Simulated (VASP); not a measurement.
# BaF2 (Fm-3m) in VASP: relaxation of cell and atoms with PBE+D4

Aim: the relaxation of cell and atoms of BaF2 with PBE+D4.

Everything below comes from runs of VASP 6.6.1. Logs are shortened: lines on timing, memory, paths and dates and some standing lists are left out, and cuts for length are marked.

**1. The cell of the first run**

The structure is cubic, space group Fm-3m (No. 225). The conventional cell has a = 6.200 Å, b = 6.200 Å, c = 6.200 Å, α = 90.00°, β = 90.00°, γ = 90.00°. Within 3.5 Å of Ba (site symmetry m-3m) lie 8 F at 2.68 Å. F (site symmetry -43m) has 4 Ba at 2.68 Å and 6 F at 3.10 Å within 3.5 Å.

**2. Relaxation of cell and atoms, PBE+D4**

INCAR reads:

```
ALGO     = Normal         # electronic algorithm
EDIFF    = 1E-7           # SCF threshold, eV
EDIFFG   = -0.01          # ionic threshold
ENCUT    = 1350           # plane-wave cutoff, eV
GGA      = PE             # functional
GGA_COMPAT= False        
IBRION   = 2              # ionic algorithm
ISIF     = 3              # what is computed and relaxed
ISMEAR   = 0              # smearing method
IVDW     = 13             # dispersion correction
LASPH    = True           # aspherical terms in the spheres
LCHARG   = False          # write CHGCAR
LREAL    = False          # projectors in reciprocal space
LWAVE    = False          # write WAVECAR
NELM     = 120            # most SCF steps
NELMIN   = 4            
NSW      = 80             # ionic steps
PREC     = Accurate       # precision mode
SIGMA    = 0.01           # smearing width, eV
```

KPOINTS reads:

```
k-points
0
Gamma
  5 5 5
```

POSCAR reads:

```
BaF2
1.0
    0.0000000000      3.1000500000      3.1000500000
    3.1000500000      0.0000000000      3.1000500000
    3.1000500000      3.1000500000      0.0000000000
Ba F
1 2
Direct
    0.0000000000      0.0000000000      0.0000000000
    0.2500000000      0.2500000000      0.2500000000
    0.7500000000      0.7500000000      0.7500000000
```

Potentials or basis: VASP PAW PBE potentials, release 64 (Ba_sv, F_h).

On the command line:

```
cat potpaw_PBE.64/Ba_sv/POTCAR potpaw_PBE.64/F_h/POTCAR > POTCAR
mpirun -np 1 vasp_std > vasp.out
```

OUTCAR:

```text
EDIFF = 1E-7
   EDIFFG = -0.01
   ENCUT = 1350
   GGA = PE
   IBRION = 2
   ISIF = 3
   ISMEAR = 0
   IVDW = 13
   LASPH = True
   LREAL = False
   NELM = 120
   NELMIN = 4
   NSW = 80
   PREC = Accurate

 ion  position               nearest neighbor table
   1  0.000  0.000  0.000-   3 2.68   3 2.68   2 2.68   3 2.68   2 2.68   2 2.68   3 2.68   2 2.68

   2  0.250  0.250  0.250-   1 2.68   1 2.68   1 2.68   1 2.68
   3  0.750  0.750  0.750-   1 2.68   1 2.68   1 2.68   1 2.68

  LATTYP: Found a face centered cubic cell.
 ALAT       =     6.2001000000

  Lattice vectors:

 A1 = (   0.0000000000,   3.1000500000,   3.1000500000)
 A2 = (   3.1000500000,   0.0000000000,   3.1000500000)
 A3 = (   3.1000500000,   3.1000500000,   0.0000000000)

Analysis of symmetry for initial positions (statically):
=====================================================================
 Subroutine PRICEL returns:
 Original cell was already a primitive cell.

 Routine SETGRP: Setting up the symmetry group for a
 face centered cubic supercell.

 Subroutine GETGRP returns: Found 48 space group operations
 (whereof 48 operations were pure point group operations)
 out of a pool of 48 trial point group operations.

The static configuration has the point symmetry O_h .

Analysis of symmetry for dynamics (positions and initial velocities):
=====================================================================
 Subroutine PRICEL returns:
 Original cell was already a primitive cell.

 Routine SETGRP: Setting up the symmetry group for a
 face centered cubic supercell.

 Subroutine GETGRP returns: Found 48 space group operations
 (whereof 48 operations were pure point group operations)
 out of a pool of 48 trial point group operations.

The dynamic configuration has the point symmetry O_h .

 Subroutine INISYM returns: Found 48 space group operations
 (whereof 48 operations are pure point group operations),
 and found     1 'primitive' translations

----------------------------------------------------------------------------------------

                                     Primitive cell

  volume of cell :      59.5849

  direct lattice vectors                    reciprocal lattice vectors
     0.000000000  3.100050000  3.100050000    -0.161287721  0.161287721  0.161287721
     3.100050000  0.000000000  3.100050000     0.161287721 -0.161287721  0.161287721
     3.100050000  3.100050000  0.000000000     0.161287721  0.161287721 -0.161287721

  length of vectors
     4.384132754  4.384132754  4.384132754     0.279358528  0.279358528  0.279358528

  position of ions in fractional coordinates (direct lattice)
     0.000000000  0.000000000  0.000000000
     0.250000000  0.250000000  0.250000000
     0.750000000  0.750000000  0.750000000

  ion indices of the primitive-cell ions
   primitive index   ion index
                 1           1
                 2           2
                 3           3

----------------------------------------------------------------------------------------

 KPOINTS: k-points

Automatic generation of k-mesh.
 Grid dimensions read from file:
 generate k-points for:    5    5    5

 Generating k-lattice:

  Cartesian coordinates                     Fractional coordinates (reciprocal lattice)
    -0.032257544  0.032257544  0.032257544     0.200000000  0.000000000  0.000000000
     0.032257544 -0.032257544  0.032257544     0.000000000  0.200000000  0.000000000
     0.032257544  0.032257544 -0.032257544     0.000000000  0.000000000  0.200000000

  Length of vectors
     0.055871706  0.055871706  0.055871706

  Shift w.r.t. Gamma in fractional coordinates (k-lattice)
     0.000000000  0.000000000  0.000000000

 Subroutine IBZKPT returns following result:
 ===========================================

 Found     10 irreducible k-points:

 Following reciprocal coordinates:
            Coordinates               Weight
  0.000000  0.000000  0.000000      1.000000
  0.200000  0.000000  0.000000      8.000000
  0.400000  0.000000  0.000000      8.000000
  0.200000  0.200000  0.000000      6.000000
  0.400000  0.200000  0.000000     24.000000
 -0.400000  0.200000  0.000000     24.000000
 -0.200000  0.200000  0.000000     12.000000
  0.400000  0.400000  0.000000      6.000000
 -0.400000  0.400000  0.000000     12.000000
 -0.400000  0.400000  0.200000     24.000000
   k-points           NKPTS =     10   k-points in BZ     NKDIM =     10   number of bands    NBANDS=     16
   number of dos      NEDOS =    301   number of ions     NIONS =      3
   total plane-waves  NPLWV = 157464
   dimension x,y,z NGX =    54 NGY =   54 NGZ =   54
   dimension x,y,z NGXF=   108 NGYF=  108 NGZF=  108
   ions per type =               1   2
   NGX,Y,Z   is equivalent  to a cutoff of  20.48, 20.48, 20.48 a.u.
   NGXF,Y,Z  is equivalent  to a cutoff of  40.95, 40.95, 40.95 a.u.
 SYSTEM =  unknown system
   PREC   = accura    normal or accurate (medium, high low for compatibility)
   ISTART =      0    job   : 0-new  1-cont  2-samecut
   ICHARG =      2    charge: 1-file 2-atom 10-const
   ISPIN  =      1    spin polarized calculation?
   LNONCOLLINEAR =      F non collinear calculations
   LSORBIT =      F    spin-orbit coupling
   LASPH  =      T    aspherical Exc in radial PAW
   ENCUT  = 1350.0 eV  99.22 Ry    9.96 a.u.  13.13 13.13 13.13*2*pi/ulx,y,z
   NELM   =    120;   NELMIN=  4; NELMDL= -5     # of ELM steps
   EDIFF  = 0.1E-06   stopping-criterion for ELM
   LREAL  =      F    real-space projection
   EDIFFG = -.1E-01   stopping-criterion for IOM
   NSW    =     80    number of steps for IOM
   IBRION =      2    ionic relax: 0-MD 1-quasi-New 2-CG
   NFREE  =      1    steps in history (QN), initial steepest desc. (CG)
   ISIF   =      3    stress and relaxation
   ISYM   =      2    0-nonsym 1-usesym 2-fastsym
   POTIM  = 0.5000    time-step for ionic-motion
   TEBEG  =    0.0;   TEEND  =   0.0 temperature during run
   PSTRESS=    0.0 pullay stress
   NELECT =      24.0000    total number of electrons
   NUPDOWN=      -1.0000    fix difference up-down
   EMIN   =  10.00;   EMAX   =-10.00  energy-range for DOS
   EFERMI =   0.00;   METHOD = LEGACY
   ISMEAR =     0;   SIGMA  =   0.01  broadening in eV -4-tet -1-fermi 0-gaus
   EFERMI_NEDOS =   21; number of points for ismear=-14 and -15
   IALGO  =     38    algorithm
   IMIX   =      4    mixing-type and parameters
     AMIX     =   0.40;   BMIX     =  1.00
     AMIX_MAG =   1.60;   BMIX_MAG =  1.00
  volume/ion in A,a.u.               =      19.86       134.03
  Fermi-wavevector in a.u.,A,eV,Ry     =   1.209019  2.284715 19.888011  1.461728
  Thomas-Fermi vector in A             =   2.344609
   LORBIT       =      0    0 simple, 1 ext, 2 COOP (PROOUT), +10 PAW based schemes
   GGA     = PE    functional components
   LHFCALC =     F    Hartree Fock is set to
   AEXX    =    0.0000 exact exchange contribution
   IVDW    =    13    specifies the selected vdW correction
   LEPSILON=     F    determine dielectric tensor
   LRPA    =     F    only Hartree local field effects (RPA)
 conjugate gradient relaxation of ions
 non-spin polarized calculation
 Gauss-broadening in eV      SIGMA  =   0.01
  energy-cutoff  :     1350.00
  volume of cell :       59.58
 maximum number of plane-waves:      6735
 NGX is ok and might be reduce to    54

--------------------------------------- Ionic step        1  -------------------------------------------

 number of electron      23.9999998 magnetization

 Free energy of the ion-electron system (eV)
  ---------------------------------------------------
  ext. energy  EPLUGINS =         0.00000000
  ---------------------------------------------------
  free energy    TOTEN  =       -17.12436763 eV

  energy without entropy =      -17.12436763  energy(sigma->0) =      -17.12436763

------------------------ aborting loop because EDIFF is reached ----------------------------------------

  DFT-D4 for vdW energy calculation

  Edisp (eV):   -0.35096

  FORCE on cell =-STRESS in cart. coord.  units (eV):
  Direction    XX          YY          ZZ          XY          YZ          ZX
  --------------------------------------------------------------------------------------
  -------------------------------------------------------------------------------------
  Total       0.47299     0.47299     0.47299     0.00000     0.00000    -0.00000
  in kB      12.71816    12.71816    12.71816     0.00000     0.00000    -0.00000
  external pressure =       12.72 kB  Pullay stress =        0.00 kB

 VOLUME and BASIS-vectors are now :
 -----------------------------------------------------------------------------
  energy-cutoff  :     1350.00
  volume of cell :       59.58
      direct lattice vectors                 reciprocal lattice vectors
     0.000000000  3.100050000  3.100050000    -0.161287721  0.161287721  0.161287721
     3.100050000  0.000000000  3.100050000     0.161287721 -0.161287721  0.161287721
     3.100050000  3.100050000  0.000000000     0.161287721  0.161287721 -0.161287721
[... 42 lines left out ...]
 POSITION                                       TOTAL-FORCE (eV/Angst)
 -----------------------------------------------------------------------------------
      6.24726      3.12363      3.12363         0.000000      0.000000      0.000000
      1.56181      1.56181      1.56181        -0.000000     -0.000000     -0.000000
      4.68544      4.68544      4.68544        -0.000000      0.000000      0.000000
 -----------------------------------------------------------------------------------
    total drift:                                0.000000      0.000000      0.000000

  FREE ENERGIE OF THE ION-ELECTRON SYSTEM (eV)
  ---------------------------------------------------
  free  energy   TOTEN  =       -17.4802968755 eV

  energy  without entropy=      -17.4802968755  energy(sigma->0) =      -17.48029688

--------------------------------------- Ionic step        3  -------------------------------------------

 number of electron      23.9999998 magnetization

 Free energy of the ion-electron system (eV)
  ---------------------------------------------------
  ext. energy  EPLUGINS =         0.00000000
  ---------------------------------------------------
  free energy    TOTEN  =       -17.13681421 eV

  energy without entropy =      -17.13681421  energy(sigma->0) =      -17.13681421

 E-fermi :  -1.7977     XC(G=0):  -8.6027

 val. band max:       -1.8720394161   @ k =  -0.2000   0.2000   0.0000
 cond. band min:       4.8054464081   @ k =   0.0000   0.0000   0.0000
 fundamental gap:      6.6774858242
 Fermi energy:        -1.7977238248

 k-point     1 :       0.0000    0.0000    0.0000
  band No.  band energies     occupation
      1     -25.0241      2.00000
      2     -20.7727      2.00000
      3     -20.7501      2.00000
      4      -9.8930      2.00000
      5      -9.8930      2.00000
      6      -9.8930      2.00000
[... 8 lines left out ...]
     15       7.2325      0.00000
     16       9.3476      0.00000
[... 195 lines left out ...]
 POSITION                                       TOTAL-FORCE (eV/Angst)
 -----------------------------------------------------------------------------------
      0.00000      0.00000      0.00000         0.000000     -0.000000      0.000000
      1.56096      1.56096      1.56096         0.000000      0.000000     -0.000000
      4.68288      4.68288      4.68288        -0.000000     -0.000000      0.000000
 -----------------------------------------------------------------------------------
    total drift:                                0.000000      0.000000      0.000000

  FREE ENERGIE OF THE ION-ELECTRON SYSTEM (eV)
  ---------------------------------------------------
  free  energy   TOTEN  =       -17.4803229674 eV

  energy  without entropy=      -17.4803229674  energy(sigma->0) =      -17.48032297

 reached required accuracy - stopping structural energy minimisation
```

It took 3.4 min on 1 thread of Intel Xeon Platinum 8375C at 2.90GHz (Ice Lake), shared host; peak memory 0.44 GiB.

Results:

```
Free energy                           : -17.4803 eV
Relaxed volume                        : 20.28 Å³/atom
Relaxed cell                          : a = 4.415 Å, b = 4.415 Å, c = 4.415 Å, α = 60.00°, β = 60.00°, γ = 60.00°
Space group after relaxing (to 0.1 Å) : Fm-3m (No. 225)
Energy gained by relaxing             : 1.7 meV/atom
Ionic steps                           : 3
Pressure after relaxing               : 0.0 GPa
Band gap on the k mesh                : 6.68 eV (least direct gap 6.75 eV)
Dispersion energy per atom            : -0.115 eV
```

Step by step:
```tsv
step	energy change (eV)	largest force (eV/Å)	pressure (GPa)	volume (Å³)
1	0.0000	0.0000	1.27	59.58
2	-0.0050	0.0000	-0.10	60.95
3	-0.0050	0.0000	-0.01	60.85
```

Final structure:
```
CELL_PARAMETERS angstrom
0.00000 3.12192 3.12192
3.12192 0.00000 3.12192
3.12192 3.12192 0.00000
ATOMIC_POSITIONS crystal
Ba 0.00000 0.00000 0.00000
F 0.25000 0.25000 0.25000
F 0.75000 0.75000 0.75000
```

Caveat: spin-orbit coupling is left out, which moves the levels of the heavy elements; an odd mesh through Γ misses points on the zone boundary, where band edges can lie.
